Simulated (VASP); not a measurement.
A run of VASP 6.6.1 is set up as follows.

INCAR

```
  ALGO = Normal
  EDIFF = 1E-6
  ENCUT = 520
  GGA = PS
  ISIF = 2
  ISMEAR = -1
  ISPIN = 2
  LASPH = T
  LCHARG = F
  LMAXMIX = 4
  LORBIT = 11
  LREAL = F
  LWAVE = F
  MAGMOM = 1.7 1.7 1.7 1.7
  NBANDS = 30
  NELM = 150
  PREC = Accurate
  SIGMA = 0.1
```

KPOINTS

```
k-points
0
Gamma
  15 9 9
```

The input POSCAR:

```
Co
1.0
   -1.2281975812      2.1273006124      0.0000000000
    0.0000000000      0.0000000000      3.9720894594
    3.6845927436      2.1273006124      0.0000000000
Co
4
Direct
    0.5000000000      0.2500000000      0.1666666670
    0.0000000000      0.2500000000      0.6666666670
    0.0000000000      0.7500000000      0.3333333330
    0.5000000000      0.7500000000      0.8333333330
```

Potentials or basis: VASP PAW PBE potentials, release 64 (Co).

Run with:

```bash
$ cat potpaw_PBE.64/Co/POTCAR > POTCAR
$ mpirun -np 1 vasp_std > vasp.out
```

Predict the site moments.

Co +1.57 μB.

Estimate the pressure.

-0.9 GPa.

Estimate the net moment.

6.26 μB per cell.

Stress tensor (GPa, compression positive):
```
-0.92 -0.07  0.00
-0.07 -0.83  0.00
 0.00  0.00 -1.05
```

Caveat: the PAW data sets were made with another functional, which shifts forces and pressure a little.

Time and hardware: the PBEsol single point behind this (4 atoms in its input) took 10 min (wall time) on one MPI rank of Intel Xeon 8259CL. The host was shared with other jobs, which can slow a run.
